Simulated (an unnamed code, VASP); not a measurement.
**Ir in VASP and in the unnamed code**

The input INCAR:

```
PREC = Accurate
ENCUT = 520
EDIFF = 1E-6
ISMEAR = 0
SIGMA = 0.15
LREAL = F
LASPH = T
NELM = 100
ALGO = Normal
ISIF = 2
LWAVE = F
LCHARG = T
GGA = PS
LELF = T
LVHAR = T
NBANDS = 16
```

File KPOINTS:

```
regular mesh
0
Gamma
  18 18 12
```

Contents of POSCAR:

```
Ir
1.0
    2.7513778946      0.0000000000      0.0000000000
   -1.3756889473      2.3827631521      0.0000000000
    0.0000000000      0.0000000000      4.1053068000
Ir
2
Direct
    0.6666666667      0.3333333333      0.7500000000
    0.3333333333      0.6666666667      0.2500000000
```

Input for the unnamed code:

```yaml
crystal:
  lattice:
    - [2.7513778946, 0.0, 0.0]
    - [-1.3756889473, 2.3827631521, 0.0]
    - [0.0, 0.0, 4.1053068]
  atoms:
    - { symbol: Ir, position: [0.6666666667, 0.3333333333, 0.75] }
    - { symbol: Ir, position: [0.3333333333, 0.6666666667, 0.25] }
basis:
  ecutwfc: 420
kpoints:
  mp_grid: { grid: [18, 18, 12] }
hamiltonian:
  xc: pbesol
scf:
  occupations: { method: gaussian, width: 0.15 }
output:
  forces: true
  stress: true
  eigenvalues: true
```

Change from the starting cell: strain +0.000 along x and y, -0.080 along z, atoms carried along.

Alike in both runs: task single point; functional PBEsol; k mesh 18 × 18 × 12; occupations gaussian, width 0.15 eV; no spin polarisation.

```csv
,VASP,unnamed code
version,VASP 6.6.1,unnamed code
potentials or method,"VASP PAW PBE potentials, release 64 (Ir)","scalar-relativistic, plane waves, PAW"
plane-wave cutoff (eV),520,420
valence electrons in the cell,18,34
```

VASP gave:

| Item | Value |
| --- | --- |
| gap on the k mesh at the Fermi level (eV) | none |
| pressure (GPa) | 26.2 |
| traceless stress, the component that is largest in VASP (GPa) | 24.29 |

Problem. What did the unnamed code give for the same quantities?

Solution. gap on the k mesh at the Fermi level (eV): none; pressure (GPa): 24.7; traceless stress, the component that is largest in VASP (GPa): 24.11.

VASP's potentials were made for PBE, not for PBEsol. A gap of «none» marks a metal or a gap that the smearing closes. With one functional, cell and mesh, what is left measures potentials, basis and numerics. VASP's potentials hold 18 valence electrons a cell and the unnamed code's 34, so a difference there can come from the potentials and not from the codes.

Neither program's run includes spin-orbit coupling.

Time and hardware:

- unnamed code: 6.6 s of wall time on 1 thread of an Arm Neoverse V1, started by `dft run input.yaml --threads 1 --pin off --max-ram 2560MiB --backend cpu --events-out ev --progress --plain --runs-dir out`.

Each run was timed once on a host shared with other jobs, which can slow it. A time includes anything else that the run computed. The unnamed code was a development build.
